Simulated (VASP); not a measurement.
# GaAs (F-43m) in VASP: single point with PBE

Aim: the single point of GaAs with PBE.

Program: VASP 6.6.1. These are calculated values, not measurements. Logs are shortened: lines on timing, memory, paths and dates and some standing lists are left out, and cuts for length are marked.

**1. The cell of the first run**

Symmetry: F-43m, No. 216, cubic system. Conventional cell: a = 5.665 Å, b = 5.665 Å, c = 5.665 Å, α = 90.00°, β = 90.00°, γ = 90.00°. Within 3.2 Å of Ga (site symmetry -43m) lie 4 As at 2.45 Å. Within 3.2 Å of As (site symmetry -43m) lie 4 Ga at 2.45 Å.

**2. Single point, PBE**

Contents of INCAR:

```
SYSTEM = GaAs
ALGO = Normal ; EDIFF = 1E-6
ENCUT = 500 ; GGA = PE
GGA_COMPAT = .False. ; ISIF = 2
ISMEAR = 0 ; LASPH = .True.
LCHARG = .False. ; LREAL = Auto
LWAVE = .False. ; NBANDS = 166
NELM = 120 ; PREC = Accurate
SIGMA = 0.01
```

Contents of KPOINTS:

```
k-points
0
Gamma
  1 1 1
  0 0 0
```

Contents of POSCAR:

```
GaAs
1.0
   -5.6649742041      5.6649742041     -5.6649742041
    5.6649742041      5.6649742041      5.6649742041
    5.6649742041     -5.6649742041     -5.6649742041
Ga As
16 16
Direct
    0.0000000000      0.0000000000      0.0000000000
    0.0000000000      0.2500000000      0.7500000000
    0.0000000000      0.5000000000      0.5000000000
    0.0000000000      0.7500000000      0.2500000000
    0.2500000000      0.0000000000      0.7500000000
    0.2500000000      0.2500000000      0.5000000000
    0.2500000000      0.5000000000      0.2500000000
    0.2500000000      0.7500000000      0.0000000000
    0.5000000000      0.0000000000      0.5000000000
    0.5000000000      0.2500000000      0.2500000000
    0.5000000000      0.5000000000      0.0000000000
    0.5000000000      0.7500000000      0.7500000000
    0.7500000000      0.0000000000      0.2500000000
    0.7500000000      0.2500000000      0.0000000000
    0.7500000000      0.5000000000      0.7500000000
    0.7500000000      0.7500000000      0.5000000000
    0.0000000000      0.0000000000      0.7500000000
    0.0000000000      0.2500000000      0.5000000000
    0.0000000000      0.5000000000      0.2500000000
    0.0000000000      0.7500000000      0.0000000000
    0.2500000000      0.0000000000      0.5000000000
    0.2500000000      0.2500000000      0.2500000000
    0.2500000000      0.5000000000      0.0000000000
    0.2500000000      0.7500000000      0.7500000000
    0.5000000000      0.0000000000      0.2500000000
    0.5000000000      0.2500000000      0.0000000000
    0.5000000000      0.5000000000      0.7500000000
    0.5000000000      0.7500000000      0.5000000000
    0.7500000000      0.0000000000      0.0000000000
    0.7500000000      0.2500000000      0.7500000000
    0.7500000000      0.5000000000      0.5000000000
    0.7500000000      0.7500000000      0.2500000000
```

Potentials or basis: VASP PAW PBE potentials, release 64 (Ga_d, As).

Run with:

```
> cat potpaw_PBE.64/Ga_d/POTCAR potpaw_PBE.64/As/POTCAR > POTCAR
> mpirun -np 1 vasp_gam > vasp.out
```

OUTCAR:

```text
SYSTEM = GaAs
   EDIFF = 1E-6
   ENCUT = 500
   GGA = PE
   ISIF = 2
   ISMEAR = 0
   LASPH = .True.
   LREAL = Auto
   NELM = 120
   PREC = Accurate

 ion  position               nearest neighbor table
   1  0.000  0.000  0.000-  17 2.45  20 2.45  22 2.45  29 2.45
   2  0.000  0.250  0.750-  17 2.45  18 2.45  23 2.45  30 2.45
   3  0.000  0.500  0.500-  18 2.45  19 2.45  24 2.45  31 2.45
   4  0.000  0.750  0.250-  19 2.45  20 2.45  21 2.45  32 2.45
   5  0.250  0.000  0.750-  17 2.45  21 2.45  24 2.45  26 2.45
   6  0.250  0.250  0.500-  18 2.45  21 2.45  22 2.45  27 2.45
[... 24 lines left out ...]
  31  0.750  0.500  0.500-   3 2.45  10 2.45  15 2.45  16 2.45
  32  0.750  0.750  0.250-   4 2.45  11 2.45  13 2.45  16 2.45

  LATTYP: Found a body centered cubic cell.
 ALAT       =    11.3299484082

  Lattice vectors:

 A1 = (  -5.6649742041,   5.6649742041,  -5.6649742041)
 A2 = (   5.6649742041,   5.6649742041,   5.6649742041)
 A3 = (   5.6649742041,  -5.6649742041,  -5.6649742041)

Analysis of symmetry for initial positions (statically):
=====================================================================
 Subroutine PRICEL returns following result:

  LATTYP: Found a face centered cubic cell.
 ALAT       =     5.6649742041

  Lattice vectors:

 A1 = (   2.8324871020,   0.0000000000,   2.8324871020)
 A2 = (  -0.0000000000,  -2.8324871020,   2.8324871021)
 A3 = (   2.8324871020,  -2.8324871020,   0.0000000000)

  16 primitive cells build up your supercell.

 Routine SETGRP: Setting up the symmetry group for a
 body centered cubic supercell.

 Subroutine GETGRP returns: Found 24 space group operations
 (whereof 24 operations were pure point group operations)
 out of a pool of 48 trial point group operations.

The static configuration has the point symmetry T_d .

Analysis of symmetry for dynamics (positions and initial velocities):
=====================================================================
 Subroutine PRICEL returns following result:

  LATTYP: Found a face centered cubic cell.
 ALAT       =     5.6649742041

  Lattice vectors:

 A1 = (   2.8324871020,   0.0000000000,   2.8324871020)
 A2 = (  -0.0000000000,  -2.8324871020,   2.8324871021)
 A3 = (   2.8324871020,  -2.8324871020,   0.0000000000)

  16 primitive cells build up your supercell.

 Routine SETGRP: Setting up the symmetry group for a
 body centered cubic supercell.

 Subroutine GETGRP returns: Found 24 space group operations
 (whereof 24 operations were pure point group operations)
 out of a pool of 48 trial point group operations.

The dynamic configuration has the point symmetry T_d .

 Subroutine INISYM returns: Found 24 space group operations
 (whereof 24 operations are pure point group operations),
 and found    16 'primitive' translations

----------------------------------------------------------------------------------------

                                     Primitive cell

  volume of cell :      45.4500

  direct lattice vectors                    reciprocal lattice vectors
     2.832487102  0.000000000  2.832487102     0.176523310  0.176523310  0.176523310
    -0.000000000 -2.832487102  2.832487102    -0.176523310 -0.176523310  0.176523310
     2.832487102 -2.832487102  0.000000000     0.176523310 -0.176523310 -0.176523310

  length of vectors
     4.005741675  4.005741675  4.005741675     0.305747342  0.305747342  0.305747342

  position of ions in fractional coordinates (direct lattice)
     0.000000000  0.000000000  0.000000000
     0.250000000  0.250000000  0.250000000

  ion indices of the primitive-cell ions
   primitive index   ion index
                 1           1
                 2          17

----------------------------------------------------------------------------------------

 KPOINTS: k-points

Automatic generation of k-mesh.
 Grid dimensions read from file:
 generate k-points for:    1    1    1

 Generating k-lattice:

  Cartesian coordinates                     Fractional coordinates (reciprocal lattice)
     0.000000000  0.088261655 -0.088261655     1.000000000  0.000000000  0.000000000
     0.088261655  0.088261655  0.000000000     0.000000000  1.000000000  0.000000000
     0.088261655  0.000000000 -0.088261655     0.000000000  0.000000000  1.000000000

  Length of vectors
     0.124820830  0.124820830  0.124820830

  Shift w.r.t. Gamma in fractional coordinates (k-lattice)
     0.000000000  0.000000000  0.000000000

 Subroutine IBZKPT returns following result:
 ===========================================

 Found      1 irreducible k-points:

 Following reciprocal coordinates:
            Coordinates               Weight
  0.000000  0.000000  0.000000      1.000000
   k-points           NKPTS =      1   k-points in BZ     NKDIM =      1   number of bands    NBANDS=    166
   number of dos      NEDOS =    301   number of ions     NIONS =     32
   total plane-waves  NPLWV = 373248
   dimension x,y,z NGX =    72 NGY =   72 NGZ =   72
   dimension x,y,z NGXF=   144 NGYF=  144 NGZF=  144
   ions per type =              16  16
   NGX,Y,Z   is equivalent  to a cutoff of  12.20, 12.20, 12.20 a.u.
   NGXF,Y,Z  is equivalent  to a cutoff of  24.40, 24.40, 24.40 a.u.
 SYSTEM =  GaAs
   PREC   = accura    normal or accurate (medium, high low for compatibility)
   ISTART =      0    job   : 0-new  1-cont  2-samecut
   ICHARG =      2    charge: 1-file 2-atom 10-const
   ISPIN  =      1    spin polarized calculation?
   LNONCOLLINEAR =      F non collinear calculations
   LSORBIT =      F    spin-orbit coupling
   LASPH  =      T    aspherical Exc in radial PAW
   ENCUT  =  500.0 eV  36.75 Ry    6.06 a.u.  17.89 17.89 17.89*2*pi/ulx,y,z
   NELM   =    120;   NELMIN=  2; NELMDL= -5     # of ELM steps
   EDIFF  = 0.1E-05   stopping-criterion for ELM
   LREAL  =      T    real-space projection
   EDIFFG = 0.1E-04   stopping-criterion for IOM
   NSW    =      0    number of steps for IOM
   IBRION =     -1    ionic relax: 0-MD 1-quasi-New 2-CG
   NFREE  =      0    steps in history (QN), initial steepest desc. (CG)
   ISIF   =      2    stress and relaxation
   ISYM   =      2    0-nonsym 1-usesym 2-fastsym
   POTIM  = 0.5000    time-step for ionic-motion
   TEBEG  =    0.0;   TEEND  =   0.0 temperature during run
   PSTRESS=    0.0 pullay stress
   NELECT =     288.0000    total number of electrons
   NUPDOWN=      -1.0000    fix difference up-down
   EMIN   =  10.00;   EMAX   =-10.00  energy-range for DOS
   EFERMI =   0.00;   METHOD = LEGACY
   ISMEAR =     0;   SIGMA  =   0.01  broadening in eV -4-tet -1-fermi 0-gaus
   EFERMI_NEDOS =   21; number of points for ismear=-14 and -15
   IALGO  =     38    algorithm
   IMIX   =      4    mixing-type and parameters
     AMIX     =   0.40;   BMIX     =  1.00
     AMIX_MAG =   1.60;   BMIX_MAG =  1.00
  volume/ion in A,a.u.               =      22.72       153.36
  Fermi-wavevector in a.u.,A,eV,Ry     =   1.202230  2.271886 19.665290  1.445358
  Thomas-Fermi vector in A             =   2.338018
   LORBIT       =      0    0 simple, 1 ext, 2 COOP (PROOUT), +10 PAW based schemes
   GGA     = PE    functional components
   LHFCALC =     F    Hartree Fock is set to
   AEXX    =    0.0000 exact exchange contribution
   IVDW    =     0    specifies the selected vdW correction
   LEPSILON=     F    determine dielectric tensor
   LRPA    =     F    only Hartree local field effects (RPA)
 non-spin polarized calculation
 Gauss-broadening in eV      SIGMA  =   0.01
  energy-cutoff  :      500.00
  volume of cell :      727.20
 maximum number of plane-waves:      9267
 NGX is ok and might be reduce to    70

 number of electron     287.9999975 magnetization

 Free energy of the ion-electron system (eV)
  ---------------------------------------------------
  ext. energy  EPLUGINS =         0.00000000
  ---------------------------------------------------
  free energy    TOTEN  =      -127.43853143 eV

  energy without entropy =     -127.43853143  energy(sigma->0) =     -127.43853143

 E-fermi :   4.0481     XC(G=0):  -9.5278

 val. band max:        3.9464848945   @ k =   0.0000   0.0000   0.0000
 cond. band min:       4.4024108348   @ k =   0.0000   0.0000   0.0000
 fundamental gap:      0.4559259403
 Fermi energy:         4.0480858712

 k-point     1 :       0.0000    0.0000    0.0000
  band No.  band energies     occupation
      1     -11.0417      2.00000
      2     -11.0417      2.00000
      3     -11.0417      2.00000
      4     -11.0080      2.00000
      5     -11.0080      2.00000
      6     -11.0080      2.00000
[... 148 lines left out ...]
    155       6.6273      0.00000
    156       6.6273      0.00000
 [bands above 156 left out]

------------------------ aborting loop because EDIFF is reached ----------------------------------------

  FORCE on cell =-STRESS in cart. coord.  units (eV):
  Direction    XX          YY          ZZ          XY          YZ          ZX
  --------------------------------------------------------------------------------------
  -------------------------------------------------------------------------------------
  Total       14.4866609     14.4866609     14.4866609      0.0000000      0.0000000      0.0000000
  in kB       31.9172213     31.9172213     31.9172213      0.0000000      0.0000000      0.0000000
  external PRESSURE =      31.9172213 kB  Pullay stress =       0.0000000 kB

 VOLUME and BASIS-vectors are now :
 -----------------------------------------------------------------------------
  energy-cutoff  :      500.00
  volume of cell :      727.20
      direct lattice vectors                 reciprocal lattice vectors
    -5.664974204  5.664974204 -5.664974204     0.000000000  0.088261655 -0.088261655
     5.664974204  5.664974204  5.664974204     0.088261655  0.088261655  0.000000000
     5.664974204 -5.664974204 -5.664974204     0.088261655  0.000000000 -0.088261655

 POSITION                                       TOTAL-FORCE (eV/Angst)
 -----------------------------------------------------------------------------------
      0.00000      0.00000      0.00000        -0.000000      0.000000     -0.000000
      5.66497     -2.83249     -2.83249        -0.000000      0.000000      0.000000
      5.66497      0.00000      0.00000        -0.000000      0.000000     -0.000000
      5.66497      2.83249      2.83249        -0.000000      0.000000     -0.000000
      2.83249     -2.83249     -5.66497        -0.000000      0.000000      0.000000
      2.83249      0.00000     -2.83249        -0.000000      0.000000      0.000000
[... 24 lines left out ...]
      1.41624      4.24873     -4.24873        -0.000000      0.000000      0.000000
      1.41624      7.08122     -1.41624         0.000000     -0.000000      0.000000
 -----------------------------------------------------------------------------------
    total drift:                                0.000039      0.000034     -0.000039

  FREE ENERGIE OF THE ION-ELECTRON SYSTEM (eV)
  ---------------------------------------------------
  free  energy   TOTEN  =      -127.4385314265 eV

  energy  without entropy=     -127.4385314265  energy(sigma->0) =     -127.43853143
```

Run time: 4.3 min. Hardware: 1 thread of Intel Xeon 8259CL, shared host; peak memory 0.71 GiB.

What came out:

```yaml
Free_energy: -127.4385 eV
Pressure: 3.2 GPa
```

Caveat: the k points lie up to 0.78 Å⁻¹ apart.
